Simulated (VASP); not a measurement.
# SnS2 in VASP: single point with PBE+D3(BJ)

Aim: the single point of SnS2 with PBE+D3(BJ).

Program: VASP 6.6.1. These are calculated values, not measurements. Logs are shortened: lines on timing, memory, paths and dates and some standing lists are left out, and cuts for length are marked.

### 1 The cell of the first run

The cell holds a slab with vacuum, 3 atoms: a = 3.686 Å, b = 3.686 Å, c = 23.780 Å, α = 90.00°, β = 90.00°, γ = 120.00°.

### 2 Single point, PBE+D3(BJ)

File INCAR:

```
SYSTEM = SnS2
PREC = Accurate ; ENCUT = 400
EDIFF = 1E-6 ; ISMEAR = 0
SIGMA = 0.04 ; LREAL = .False.
LASPH = .True. ; NELM = 120
ALGO = Normal ; ISIF = 2
LWAVE = .False. ; LCHARG = .False.
LDIPOL = .True. ; IDIPOL = 3
DIPOL = 0.5 0.5 0.385 ; GGA = PE
IVDW = 12 ; NBANDS = 20
GGA_COMPAT = .False. ; NELMDL = -8
```

File KPOINTS:

```
regular mesh
0
Gamma
  12 12 1
  0 0 0
```

File POSCAR:

```
SnS2
1.0
    3.6856641042      0.0000000000      0.0000000000
   -1.8428320521      3.1918787440      0.0000000000
    0.0000000000      0.0000000000     23.7800000000
S Sn
2 1
Direct
    0.3333333333      0.6666666667      0.3232194584
    0.6666666667      0.3333333333      0.4473434201
    0.0000000000      0.0000000000      0.3852235264
```

Potentials or basis: VASP PAW PBE potentials, release 64 (S, Sn_d).

Launch:

```sh
cat potpaw_PBE.64/S/POTCAR potpaw_PBE.64/Sn_d/POTCAR > POTCAR
mpirun -np 1 vasp_std > vasp.out
```

OUTCAR:

```text
SYSTEM = SnS2
   PREC = Accurate
   ENCUT = 400
   EDIFF = 1E-6
   ISMEAR = 0
   LREAL = .False.
   LASPH = .True.
   NELM = 120
   ISIF = 2
   GGA = PE
   IVDW = 12
   NELMDL = -8
 IVDW          = 12

 ion  position               nearest neighbor table
   1  0.333  0.667  0.323-   3 2.59   3 2.59   3 2.59
   2  0.667  0.333  0.447-   3 2.59   3 2.59   3 2.59
   3  0.000  0.000  0.385-   1 2.59   1 2.59   1 2.59   2 2.59   2 2.59   2 2.59

  LATTYP: Found a hexagonal cell.
 ALAT       =     3.6856641042
 C/A-ratio  =     6.4520258297

  Lattice vectors:

 A1 = (   3.6856641042,   0.0000000000,   0.0000000000)
 A2 = (  -1.8428320521,   3.1918787440,   0.0000000000)
 A3 = (   0.0000000000,   0.0000000000,  23.7800000000)

Analysis of symmetry for initial positions (statically):
=====================================================================
 Subroutine PRICEL returns:
 Original cell was already a primitive cell.

 Routine SETGRP: Setting up the symmetry group for a
 hexagonal supercell.

 Subroutine GETGRP returns: Found  6 space group operations
 (whereof  6 operations were pure point group operations)
 out of a pool of 24 trial point group operations.

The static configuration has the point symmetry C_3v.

Analysis of symmetry for dynamics (positions and initial velocities):
=====================================================================
 Subroutine PRICEL returns:
 Original cell was already a primitive cell.

 Routine SETGRP: Setting up the symmetry group for a
 hexagonal supercell.

 Subroutine GETGRP returns: Found  6 space group operations
 (whereof  6 operations were pure point group operations)
 out of a pool of 24 trial point group operations.

The dynamic configuration has the point symmetry C_3v.

 Subroutine INISYM returns: Found  6 space group operations
 (whereof  6 operations are pure point group operations),
 and found     1 'primitive' translations

----------------------------------------------------------------------------------------

                                     Primitive cell

  volume of cell :     279.7525

  direct lattice vectors                    reciprocal lattice vectors
     3.685664104  0.000000000  0.000000000     0.271321524  0.156647555  0.000000000
    -1.842832052  3.191878744  0.000000000     0.000000000  0.313295109  0.000000000
     0.000000000  0.000000000 23.780000000     0.000000000  0.000000000  0.042052145

  length of vectors
     3.685664104  3.685664104 23.780000000     0.313295109  0.313295109  0.042052145

  position of ions in fractional coordinates (direct lattice)
     0.333333333  0.666666667  0.323219458
     0.666666667  0.333333333  0.447343420
     0.000000000  0.000000000  0.385223526

  ion indices of the primitive-cell ions
   primitive index   ion index
                 1           1
                 2           2
                 3           3

----------------------------------------------------------------------------------------

 KPOINTS: regular mesh

Automatic generation of k-mesh.
 Grid dimensions read from file:
 generate k-points for:   12   12    1

 Generating k-lattice:

  Cartesian coordinates                     Fractional coordinates (reciprocal lattice)
     0.022610127  0.013053963  0.000000000     0.083333333  0.000000000  0.000000000
     0.000000000  0.026107926  0.000000000     0.000000000  0.083333333  0.000000000
     0.000000000  0.000000000  0.042052145     0.000000000  0.000000000  1.000000000

  Length of vectors
     0.026107926  0.026107926  0.042052145

  Shift w.r.t. Gamma in fractional coordinates (k-lattice)
     0.000000000  0.000000000  0.000000000

 Subroutine IBZKPT returns following result:
 ===========================================

 Found     19 irreducible k-points:

 Following reciprocal coordinates:
            Coordinates               Weight
  0.000000  0.000000  0.000000      1.000000
  0.083333  0.000000  0.000000      6.000000
  0.166667  0.000000  0.000000      6.000000
  0.250000  0.000000  0.000000      6.000000
  0.333333  0.000000  0.000000      6.000000
  0.416667  0.000000  0.000000      6.000000
[... 11 lines left out ...]
  0.333333  0.250000  0.000000     12.000000
  0.333333  0.333333  0.000000      2.000000
   k-points           NKPTS =     19   k-points in BZ     NKDIM =     19   number of bands    NBANDS=     20
   number of dos      NEDOS =    301   number of ions     NIONS =      3
   total plane-waves  NPLWV =  92160
   dimension x,y,z NGX =    24 NGY =   24 NGZ =  160
   dimension x,y,z NGXF=    48 NGYF=   48 NGZF=  320
   ions per type =               2   1
   NGX,Y,Z   is equivalent  to a cutoff of  10.83, 10.83, 11.19 a.u.
   NGXF,Y,Z  is equivalent  to a cutoff of  21.65, 21.65, 22.37 a.u.
 SYSTEM =  SnS2
   PREC   = accura    normal or accurate (medium, high low for compatibility)
   ISTART =      0    job   : 0-new  1-cont  2-samecut
   ICHARG =      2    charge: 1-file 2-atom 10-const
   ISPIN  =      1    spin polarized calculation?
   LNONCOLLINEAR =      F non collinear calculations
   LSORBIT =      F    spin-orbit coupling
   LASPH  =      T    aspherical Exc in radial PAW
   ENCUT  =  400.0 eV  29.40 Ry    5.42 a.u.   6.01  6.01 38.78*2*pi/ulx,y,z
   NELM   =    120;   NELMIN=  2; NELMDL= -8     # of ELM steps
   EDIFF  = 0.1E-05   stopping-criterion for ELM
   LREAL  =      F    real-space projection
   EDIFFG = 0.1E-04   stopping-criterion for IOM
   NSW    =      0    number of steps for IOM
   IBRION =     -1    ionic relax: 0-MD 1-quasi-New 2-CG
   NFREE  =      0    steps in history (QN), initial steepest desc. (CG)
   ISIF   =      2    stress and relaxation
   ISYM   =      2    0-nonsym 1-usesym 2-fastsym
   POTIM  = 0.5000    time-step for ionic-motion
   TEBEG  =    0.0;   TEEND  =   0.0 temperature during run
   PSTRESS=    0.0 pullay stress
   NELECT =      26.0000    total number of electrons
   NUPDOWN=      -1.0000    fix difference up-down
   EMIN   =  10.00;   EMAX   =-10.00  energy-range for DOS
   EFERMI =   0.00;   METHOD = LEGACY
   ISMEAR =     0;   SIGMA  =   0.04  broadening in eV -4-tet -1-fermi 0-gaus
   EFERMI_NEDOS =   21; number of points for ismear=-14 and -15
   IALGO  =     38    algorithm
   IMIX   =      4    mixing-type and parameters
     AMIX     =   0.40;   BMIX     =  1.00
     AMIX_MAG =   1.60;   BMIX_MAG =  1.00
  volume/ion in A,a.u.               =      93.25       629.29
  Fermi-wavevector in a.u.,A,eV,Ry     =   0.741551  1.401329  7.481824  0.549899
  Thomas-Fermi vector in A             =   1.836219
   LORBIT       =      0    0 simple, 1 ext, 2 COOP (PROOUT), +10 PAW based schemes
   GGA     = PE    functional components
   LHFCALC =     F    Hartree Fock is set to
   AEXX    =    0.0000 exact exchange contribution
   IVDW    =    12    specifies the selected vdW correction
   LEPSILON=     F    determine dielectric tensor
   LRPA    =     F    only Hartree local field effects (RPA)
 non-spin polarized calculation
 Gauss-broadening in eV      SIGMA  =   0.04
  energy-cutoff  :      400.00
  volume of cell :      279.75
 maximum number of plane-waves:      5142
   NGX = 13   NGY = 13   NGZ = 77

 dipolmoment           0.000000      0.000000     -0.000000 electrons x Angstroem

 number of electron      26.0000015 magnetization

 dipolmoment           0.000000      0.000000      0.000502 electrons x Angstroem

 Free energy of the ion-electron system (eV)
  ---------------------------------------------------
  ext. energy  EPLUGINS =         0.00000000
  ---------------------------------------------------
  free energy    TOTEN  =       -13.21204749 eV

  energy without entropy =      -13.21204749  energy(sigma->0) =      -13.21204749

 E-fermi :  -3.8316     XC(G=0):  -2.7856

 val. band max:       -4.0538301058   @ k =   0.1667   0.0000   0.0000
 cond. band min:      -2.4644427100   @ k =   0.5000   0.0000   0.0000
 fundamental gap:      1.5893873958
 Fermi energy:        -3.8316480248

 k-point     1 :       0.0000    0.0000    0.0000
  band No.  band energies     occupation
      1     -24.7942      2.00000
      2     -24.7942      2.00000
      3     -24.7569      2.00000
      4     -24.7324      2.00000
      5     -24.7324      2.00000
      6     -17.3740      2.00000
[... 12 lines left out ...]
     19       2.3710      0.00000
     20       2.9600      0.00000

 k-point     2 :       0.0833    0.0000    0.0000
  band No.  band energies     occupation
      1     -24.7980      2.00000
      2     -24.7904      2.00000
      3     -24.7540      2.00000
      4     -24.7350      2.00000
      5     -24.7321      2.00000
      6     -17.2993      2.00000
[... 12 lines left out ...]
     19       2.5314      0.00000
     20       3.0841      0.00000

 k-point     3 :       0.1667    0.0000    0.0000
  band No.  band energies     occupation
      1     -24.8097      2.00000
      2     -24.7809      2.00000
      3     -24.7477      2.00000
      4     -24.7393      2.00000
      5     -24.7305      2.00000
      6     -17.0792      2.00000
[... 12 lines left out ...]
     19       2.9349      0.00000
     20       3.4210      0.00000

 k-point     4 :       0.2500    0.0000    0.0000
  band No.  band energies     occupation
      1     -24.8273      2.00000
      2     -24.7714      2.00000
      3     -24.7523      2.00000
      4     -24.7303      2.00000
      5     -24.7248      2.00000
      6     -16.7288      2.00000
[... 314 lines left out ...]
 k-point    18 :       0.3333    0.2500    0.0000
  band No.  band energies     occupation
      1     -24.8322      2.00000
      2     -24.7962      2.00000
      3     -24.7438      2.00000
      4     -24.7225      2.00000
      5     -24.7074      2.00000
      6     -15.3387      2.00000
[... 12 lines left out ...]
     19       5.0620      0.00000
     20       5.3714      0.00000

 k-point    19 :       0.3333    0.3333    0.0000
  band No.  band energies     occupation
      1     -24.8148      2.00000
      2     -24.8145      2.00000
      3     -24.7311      2.00000
      4     -24.7311      2.00000
      5     -24.7106      2.00000
      6     -15.1001      2.00000
[... 12 lines left out ...]
     19       5.1667      0.00000
     20       5.1764      0.00000

------------------------ aborting loop because EDIFF is reached ----------------------------------------

 vacuum level on the upper side and lower side of the slab       (xc-potential included)        -0.008        -0.015

 Edisp (eV)   -0.68875

 E8    (eV) :    -0.3020

  FORCE on cell =-STRESS in cart. coord.  units (eV):
  Direction    XX          YY          ZZ          XY          YZ          ZX
  --------------------------------------------------------------------------------------
  -------------------------------------------------------------------------------------
  Total      -0.41868    -0.41868    -0.01205    -0.00000     0.00000     0.00000
  in kB      -2.39785    -2.39785    -0.06902    -0.00000     0.00000     0.00000
  external pressure =       -1.62 kB  Pullay stress =        0.00 kB

 VOLUME and BASIS-vectors are now :
 -----------------------------------------------------------------------------
  energy-cutoff  :      400.00
  volume of cell :      279.75
      direct lattice vectors                 reciprocal lattice vectors
     3.685664104  0.000000000  0.000000000     0.271321524  0.156647555  0.000000000
    -1.842832052  3.191878744  0.000000000     0.000000000  0.313295109  0.000000000
     0.000000000  0.000000000 23.780000000     0.000000000  0.000000000  0.042052145

 POSITION                                       TOTAL-FORCE (eV/Angst)
 -----------------------------------------------------------------------------------
     -0.00000      2.12792      7.68616        -0.000000     -0.000000     -0.019157
      1.84283      1.06396     10.63783         0.000000     -0.000000     -0.007503
      0.00000      0.00000      9.16062         0.000000      0.000000      0.026659
 -----------------------------------------------------------------------------------
    total drift:                                0.000000      0.000000      0.001397

  FREE ENERGIE OF THE ION-ELECTRON SYSTEM (eV)
  ---------------------------------------------------
  free  energy   TOTEN  =       -13.9007994702 eV

  energy  without entropy=      -13.9007994702  energy(sigma->0) =      -13.90079947

 vacuum level on the upper side and lower side of the slab         2.668         2.661
```

Run time: 94 s. Hardware: 1 thread of Intel Xeon (Emerald Rapids), shared host; peak memory 0.32 GiB.

What came out:

```yaml
Free_energy: -13.9008 eV
Largest_force: 0.027 eV/Å
Band_gap_on_the_k_mesh: 1.59 eV (least direct gap 1.83 eV)
Dispersion_energy_per_atom: -0.230 eV
```

Forces in eV/Å, atoms in the order of the input:
```
S    0.000  0.000 -0.019
S    0.000  0.000 -0.008
Sn   0.000  0.000  0.027
```

Levels at points of the mesh, in eV from the valence-band top:
```
           k point  band 10  band 11  band 12  band 13  band 14  band 15  band 16  band 17
(0.00, 0.00, 0.00)    -0.47    -0.47    -0.10    -0.10     2.39     3.83     5.44     5.44
(0.50, 0.00, 0.00)    -2.20    -1.96    -0.46    -0.24     1.59     4.81     6.40     6.44
```

Caveat: spin-orbit coupling is left out, which moves the levels of the heavy elements.
